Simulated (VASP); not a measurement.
The system is BeCdO2.

```xyz
4
Lattice="1.5002 0.8661 6.1177 -1.5002 0.8661 6.1177 0.0000 -1.7323 6.1177" Properties=species:S:1:pos:R:3 pbc="T T T"
Be    0.0000    0.0000    9.1765
Cd    0.0000    0.0000    0.0000
O     0.0000    0.0000    2.0409
O     0.0000    0.0000   16.3122
```

The cell was generated, and may not be a known phase.

```yaml
Program: VASP 6.6.1
Task: relaxation of cell and atoms
Functional: PBE
Potentials_or_basis: VASP PAW PBE potentials, release 64 (Be, Cd, O)
Cutoff: 600 eV
k_mesh: 5 × 5 × 5
Occupations: gaussian, width 0.15 eV
Spin: no spin polarisation
```

At the start: pressure -11.3 GPa; volume 11.92 Å³/atom.

Q: Where does the relaxation end?

A: Over 6 steps the energy falls by 70.6 meV/atom and the volume is 10.77 Å³/atom (-9.7 %); space group R-3m (No. 166, to 0.1 Å) before and after.

The path:
```tsv
step	energy change (eV)	largest force (eV/Å)	pressure (GPa)	volume (Å³)
1	0.0000	0.9600	-11.34	47.69
2	-0.1951	1.1394	6.68	42.07
3	-0.2331	1.0743	0.50	43.55
4	-0.2649	0.5940	1.07	42.43
5	-0.2822	0.0001	0.53	42.85
6	-0.2824	0.0057	-0.36	43.08
```

Final structure:
```
Be Cd O
1.0
     1.45913    0.84243    5.84069
    -1.45913    0.84243    5.84069
     0.00000   -1.68485    5.84069
Be Cd O
1 1 2
Cartesian
  0.0000 0.0000 8.7610
  0.0000 0.0000 0.0000
  0.0000 0.0000 2.0161
  0.0000 0.0000 15.5059
```

Caveat: the k points lie up to 0.50 Å⁻¹ apart in the final cell.

The PBE cell relaxation behind this (4 atoms in its input) took 7 min of wall time on one MPI rank of Intel Xeon 8481C. The command was `mpirun -np 1 vasp_std > vasp.out`. The host was shared with other jobs, which can slow a run.
